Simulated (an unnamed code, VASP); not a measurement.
**LuAlN2 in VASP and in the unnamed code**

```
Al Lu N
1.0
     1.60081    0.92423    5.16127
    -1.60081    0.92423    5.16127
     0.00000   -1.84846    5.16127
Al Lu N
1 1 2
Direct
  0.00000 0.00000 0.00000
  0.50000 0.50000 0.50000
  0.25952 0.25952 0.25952
  0.74048 0.74048 0.74048
```

Alike in both runs: task single point; functional r2SCAN; k mesh 8 × 8 × 8; no spin polarisation.

```csv
,VASP,unnamed code
version,VASP 6.6.1,unnamed code
potentials or method,"VASP PAW PBE potentials, release 64 (Al, Lu, N)","plane waves, PAW"
plane-wave cutoff (eV),520,500
occupations,"gaussian, width 0.01 eV",fixed
valence electrons in the cell,38,38
```

|  | VASP | unnamed code | unnamed code less VASP |
| --- | --- | --- | --- |
| gap on the k mesh at the Fermi level (eV) | 1.24 | 1.23 | -0.007 |
| pressure (GPa) | -10.8 | -11.4 | -0.62 |
| traceless stress, the component that is largest in VASP (GPa) | -0.10 | -0.21 | -0.106 |
| rms of the force components (eV/Å) | 0.027 | 0.071 | +0.0432 |

VASP's potentials were made for PBE, not for r2SCAN. Atom by atom the forces differ by 0.043 eV/Å (rms over components).

Neither program's run includes spin-orbit coupling.

Run times:

- unnamed code: 4.3 s of wall time on 2 threads of an Arm Neoverse V2, started by `dft run input.yaml --threads 2 --pin off --max-ram 2764MiB --backend cpu --events-out ev --progress --plain --runs-dir out`.

Each run was timed once on a host shared with other jobs, which can slow it. A run may also have computed things that aren't shown. The unnamed code was a development build.
